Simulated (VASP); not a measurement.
# Si5C2 (P4/mmm) in VASP: notebook, part 2 of 2

VASP 6.6.1. The steps go on from the part before.

## Step 3: Single point, PBE

This run uses another cell than the first one, of 14.36 Å³/atom.

INCAR

```
PREC = Accurate ; ENCUT = 600
EDIFF = 1E-6 ; ISMEAR = 0
SIGMA = 0.2 ; LREAL = F
LASPH = T ; NELM = 120
ALGO = Normal ; ISIF = 2
LWAVE = F ; LCHARG = T
GGA = PE ; LELF = T
LVHAR = T ; NBANDS = 23
GGA_COMPAT = F
```

KPOINTS

```
Automatic mesh
0
Gamma
  4 4 3
```

POSCAR

```
Si5C2
1.0
    4.3203331302      0.0000000000      0.0000000000
    0.0000000000      4.3203331302      0.0000000000
    0.0000000000      0.0000000000      5.3855810460
Si C
5 2
Direct
    0.0000000000      0.5000000000      0.2430238716
    0.5000000000      0.0000000000      0.2430238716
    0.0000000000      0.5000000000      0.7569761284
    0.5000000000      0.0000000000      0.7569761284
    0.0000000000      0.0000000000      0.0000000000
    0.0000000000      0.0000000000      0.6284527043
    0.0000000000      0.0000000000      0.3715472957
```

Potentials or basis: VASP PAW PBE potentials, release 64 (Si, C).

On the command line:

```
> cat potpaw_PBE.64/Si/POTCAR potpaw_PBE.64/C/POTCAR > POTCAR
> mpirun -np 1 vasp_std > vasp.out
```

OUTCAR:

```text
PREC = Accurate
   ENCUT = 600
   EDIFF = 1E-6
   ISMEAR = 0
   LREAL = F
   LASPH = T
   NELM = 120
   ISIF = 2
   GGA = PE

 ion  position               nearest neighbor table
   1  0.000  0.500  0.243-   7 2.27   7 2.27   5 2.53   5 2.53   3 2.62   3 2.77   2 3.05   2 3.05
                             2 3.05   2 3.05
   2  0.500  0.000  0.243-   7 2.27   7 2.27   5 2.53   5 2.53   4 2.62   4 2.77   1 3.05   1 3.05
                             1 3.05   1 3.05
   3  0.000  0.500  0.757-   6 2.27   6 2.27   5 2.53   5 2.53   1 2.62   1 2.77   4 3.05   4 3.05
                             4 3.05   4 3.05
   4  0.500  0.000  0.757-   6 2.27   6 2.27   5 2.53   5 2.53   2 2.62   2 2.77   3 3.05   3 3.05
[... 513 lines left out ...]
  Total       -0.0725046     -0.0725046     -0.0488312      0.0000000      0.0000000      0.0000000
  in kB       -1.1556039     -1.1556039     -0.7782885      0.0000000      0.0000000      0.0000000
  external PRESSURE =      -1.0298321 kB  Pullay stress =       0.0000000 kB

 VOLUME and BASIS-vectors are now :
 -----------------------------------------------------------------------------
  energy-cutoff  :      600.00
  volume of cell :      100.52
      direct lattice vectors                 reciprocal lattice vectors
     4.320333130  0.000000000  0.000000000     0.231463633  0.000000000  0.000000000
     0.000000000  4.320333130  0.000000000     0.000000000  0.231463633  0.000000000
     0.000000000  0.000000000  5.385581046     0.000000000  0.000000000  0.185680986

 POSITION                                       TOTAL-FORCE (eV/Angst)
 -----------------------------------------------------------------------------------
      0.00000      2.16017      1.30882        -0.000000     -0.000000     -0.016921
      2.16017      0.00000      1.30882        -0.000000      0.000000     -0.016921
      0.00000      2.16017      4.07676         0.000000     -0.000000      0.016921
      2.16017      0.00000      4.07676         0.000000      0.000000      0.016921
      0.00000      0.00000      0.00000        -0.000000      0.000000      0.000000
      0.00000      0.00000      3.38458        -0.000000      0.000000      0.067053
      0.00000      0.00000      2.00100        -0.000000     -0.000000     -0.067053
 -----------------------------------------------------------------------------------
    total drift:                               -0.000000     -0.000000     -0.000000

  FREE ENERGIE OF THE ION-ELECTRON SYSTEM (eV)
  ---------------------------------------------------
  free  energy   TOTEN  =       -37.3067846380 eV

  energy  without entropy=      -37.2447611731  energy(sigma->0) =      -37.27577291
```

OSZICAR:

```text
N       E                     dE             d eps       ncg     rms          rms(c)
DAV:   1     0.773627135029E+02    0.77363E+02   -0.12932E+04   552   0.116E+03
DAV:   2    -0.318110044429E+02   -0.10917E+03   -0.10187E+03   703   0.181E+02
DAV:   3    -0.397037362225E+02   -0.78927E+01   -0.76512E+01   729   0.440E+01
DAV:   4    -0.398778424761E+02   -0.17411E+00   -0.17380E+00   697   0.733E+00
DAV:   5    -0.398810163092E+02   -0.31738E-02   -0.31729E-02   744   0.968E-01    0.102E+01
DAV:   6    -0.374837150173E+02    0.23973E+01   -0.14555E+01   693   0.187E+01    0.567E+00
DAV:   7    -0.373252429815E+02    0.15847E+00   -0.23979E+00   658   0.791E+00    0.305E+00
DAV:   8    -0.373166651762E+02    0.85778E-02   -0.34040E-01   695   0.284E+00    0.110E+00
DAV:   9    -0.373074176833E+02    0.92475E-02   -0.65575E-02   703   0.135E+00    0.287E-01
DAV:  10    -0.373066862809E+02    0.73140E-03   -0.77345E-03   695   0.519E-01    0.971E-02
DAV:  11    -0.373067909306E+02   -0.10465E-03   -0.88311E-04   693   0.161E-01    0.655E-02
DAV:  12    -0.373067852368E+02    0.56937E-05   -0.13895E-04   751   0.619E-02    0.158E-02
DAV:  13    -0.373067846831E+02    0.55375E-06   -0.16791E-05   679   0.222E-02    0.966E-03
DAV:  14    -0.373067846380E+02    0.45077E-07   -0.35237E-07   423   0.349E-03
   1 F= -.37306785E+02 E0= -.37275773E+02  d E =-.620235E-01
```

Wall time 30 s (1 thread of Intel Xeon 8481C, shared host); peak memory 0.24 GiB.

Results:

```yaml
Free_energy: -37.3068 eV
Pressure: -0.1 GPa
Largest_force: 0.067 eV/Å
Band_gap_on_the_k_mesh: zero (bands 14 and 15 overlap by 2.48 eV)
```

Forces in eV/Å, atoms in the order of the input:
```
Si   0.000  0.000 -0.017
Si   0.000  0.000 -0.017
Si   0.000  0.000  0.017
Si   0.000  0.000  0.017
Si   0.000  0.000  0.000
C    0.000  0.000  0.067
C    0.000  0.000 -0.067
```

Levels at points of the mesh, in eV from the Fermi level:
| k point | band 10 | band 11 | band 12 | band 13 | band 14 | band 15 | band 16 | band 17 | band 18 | band 19 |
| --- | --- | --- | --- | --- | --- | --- | --- | --- | --- | --- |
| (0.00, 0.00, 0.00) | -3.48 | -2.86 | -2.09 | -2.06 | -2.03 | -2.03 | 1.39 | 1.39 | 2.67 | 3.41 |
| (0.50, 0.00, 0.00) | -3.08 | -2.12 | -1.57 | -1.52 | -1.12 | 0.13 | 0.72 | 1.77 | 2.33 | 3.25 |
| (0.50, 0.50, 0.00) | -4.97 | -1.52 | -1.20 | 0.11 | 0.11 | 2.00 | 2.23 | 3.79 | 3.93 | 3.93 |

Caveat: the k points lie up to 0.39 Å⁻¹ apart, too coarse for converged energies and pressures of a metal.

## Step 4: Relaxation of cell and atoms, PBE

This run uses another cell than the first one, of 14.92 Å³/atom.

INCAR

```
PREC = Accurate
ENCUT = 600
EDIFF = 1E-7
ISMEAR = 0
SIGMA = 0.2
LREAL = False
LASPH = True
NELM = 120
ALGO = Normal
ISIF = 3
LWAVE = False
LCHARG = False
GGA = PE
IBRION = 2
NSW = 36
EDIFFG = -0.08
GGA_COMPAT = False
NELMIN = 4
```

KPOINTS is that of step 3.

POSCAR

```
Si5C2
1.0
    4.1650389500      0.0000000000      0.0000000000
    0.0000000000      4.1650389500      0.0000000000
    0.0000000000      0.0000000000      6.0224141400
Si C
5 2
Direct
    0.0000000000      0.5000000000      0.3474817000
    0.5000000000      0.0000000000      0.3474817000
    0.0000000000      0.5000000000      0.6525183000
    0.5000000000      0.0000000000      0.6525183000
    0.0000000000      0.0000000000      0.0000000000
    0.0000000000      0.0000000000      0.6162945300
    0.0000000000      0.0000000000      0.3837054700
```

On the command line:

```
> cat potpaw_PBE.64/Si/POTCAR potpaw_PBE.64/C/POTCAR > POTCAR
> mpirun -np 1 vasp_std > vasp.out
```

Run time: 6.3 min. Hardware: 1 thread of Intel Xeon 8481C, shared host; peak memory 0.25 GiB.

It converged, with:

```yaml
Free_energy: -40.4265 eV
Relaxed_volume: 13.58 Å³/atom
Relaxed_cell: a = 3.578 Å, b = 3.578 Å, c = 7.423 Å, α = 90.00°, β = 90.00°, γ = 90.00°
Space_group_after_relaxing_to_0.1_Å: P4/mmm (No. 123)
Energy_gained_by_relaxing: 1223.1 meV/atom
Ionic_steps: 31
Pressure_after_relaxing: -0.2 GPa
Largest_force_after_relaxing: 0.059 eV/Å
Band_gap_on_the_k_mesh: zero (bands 14 and 15 overlap by 2.16 eV)
```

Forces in eV/Å, atoms in the order of the input:
```
Si   0.000  0.000 -0.019
Si   0.000  0.000 -0.019
Si   0.000  0.000  0.019
Si   0.000  0.000  0.019
Si   0.000  0.000  0.000
C    0.000  0.000  0.059
C    0.000  0.000 -0.059
```

Stress tensor (GPa, compression positive):
```
-0.30  0.00  0.00
 0.00 -0.30  0.00
 0.00  0.00  0.00
```

Step by step:
| step | energy change (eV) | largest force (eV/Å) | pressure (GPa) | volume (Å³) |
| --- | --- | --- | --- | --- |
| 1 | 0.0000 | 12.8322 | 24.31 | 104.47 |
| 2 | -3.2348 | 3.3668 | -18.23 | 139.62 |
| 3 | -3.4365 | 3.5575 | -17.63 | 136.97 |
| 4 | -3.5998 | 3.6908 | -17.03 | 134.73 |
| 5 | -4.6959 | 2.9000 | -12.41 | 119.43 |
| 6 | -4.5918 | 1.2248 | -6.43 | 111.91 |
| 7 | -4.7963 | 2.4114 | -10.81 | 116.53 |
| 8 | -5.9006 | 1.5603 | 1.43 | 102.40 |
| 9 | -5.9007 | 1.5917 | 1.49 | 102.35 |
| 10 | -6.3333 | 2.1275 | 1.89 | 98.79 |
| 11 | -6.7533 | 5.0179 | 8.01 | 91.95 |
| 12 | -6.7504 | 4.2888 | 4.20 | 94.61 |
| 13 | -6.7944 | 4.7300 | 6.08 | 93.17 |
| 14 | -6.8947 | 4.7429 | 6.49 | 92.75 |
| 15 | -6.9857 | 4.7492 | 7.53 | 91.96 |
| 16 | -7.1355 | 4.4935 | 6.67 | 92.26 |
| 17 | -7.5306 | 3.5882 | 4.41 | 93.20 |
| 18 | -8.0520 | 1.2902 | 1.41 | 95.08 |
| 19 | -7.7360 | 8.1497 | 2.65 | 98.92 |
| 20 | -8.1768 | 1.0931 | 0.74 | 96.16 |
| 21 | -8.1867 | 1.1781 | 0.71 | 96.54 |
| 22 | -8.2382 | 0.9570 | -0.01 | 96.81 |
| 23 | -8.3495 | 0.7242 | -1.99 | 97.60 |
| 24 | -8.3991 | 1.5069 | -5.21 | 99.20 |
| 25 | -8.4064 | 1.1999 | -4.49 | 98.79 |
| 26 | -8.4603 | 1.0201 | -3.92 | 98.23 |
| 27 | -8.5502 | 0.2178 | -1.89 | 96.54 |
| 28 | -8.5518 | 0.0386 | -1.43 | 96.23 |
| 29 | -8.5519 | 0.0700 | -1.52 | 96.29 |
| 30 | -8.5573 | 0.0254 | -1.06 | 95.85 |
| 31 | -8.5619 | 0.0586 | -0.20 | 95.05 |

Final structure:
```yaml
crystal:
  lattice:
    - [3.57823, 0.00000, 0.00000]
    - [0.00000, 3.57823, 0.00000]
    - [0.00000, 0.00000, 7.42340]
  atoms:
    - { symbol: Si, position: [0.00000, 0.50000, 0.24481] }
    - { symbol: Si, position: [0.50000, 0.00000, 0.24481] }
    - { symbol: Si, position: [0.00000, 0.50000, 0.75519] }
    - { symbol: Si, position: [0.50000, 0.00000, 0.75519] }
    - { symbol: Si, position: [0.00000, 0.00000, 0.00000] }
    - { symbol: C, position: [0.00000, 0.00000, 0.59524] }
    - { symbol: C, position: [0.00000, 0.00000, 0.40476] }
```

Levels at points of the mesh, in eV from the Fermi level:
| k point | band 12 | band 13 | band 14 | band 15 | band 16 | band 17 |
| --- | --- | --- | --- | --- | --- | --- |
| (0.00, 0.00, 0.00) | -1.55 | -1.55 | -1.33 | -0.74 | 1.35 | 1.65 |
| (0.50, 0.00, 0.00) | -0.80 | -0.53 | -0.37 | 0.11 | 0.63 | 0.76 |
| (0.50, 0.50, 0.00) | -5.02 | -2.93 | -0.59 | -0.59 | 1.20 | 2.08 |

Caveat: the k points lie up to 0.44 Å⁻¹ apart in the final cell, too coarse for converged energies and pressures of a metal; a cell axis changed by over 15 % at a fixed basis, so the end point is rough; the relaxation stopped at a loose force limit of 0.08 eV/Å, so its end isn't a converged minimum.

## Step 5: Summary

```tsv
task	cell	gap on the mesh (eV)	pressure (GPa)	largest force (eV/Å)
single point	a = 5.542, b = 5.542, c = 3.840 Å, 7 atoms, atomic positions A	none	-0.1	0.08
single point	a = 4.320, b = 4.320, c = 5.386 Å, 7 atoms, atomic positions B	none	-0.1	0.07
relaxation of cell and atoms	relaxed from a = 4.165, b = 4.165, c = 6.022 Å, 7 atoms, atomic positions C	none	-0.2	0.06
```

Alike in all rows: level PBE; potentials or basis VASP PAW PBE potentials, release 64 (Si, C); no spin polarisation; k mesh 4 × 4 × 3; cutoff (eV) 600; smearing gaussian 0.2 eV.

Caveats: all runs use coarse meshes; a cell axis changed by over 15 % at a fixed basis, so the end point is rough (at least some runs); the relaxation stopped at a loose force limit of 0.08 eV/Å, so its end isn't a converged minimum (at least some runs).

Total energies depend on the potentials used, so only differences within one code and one set of settings carry meaning.
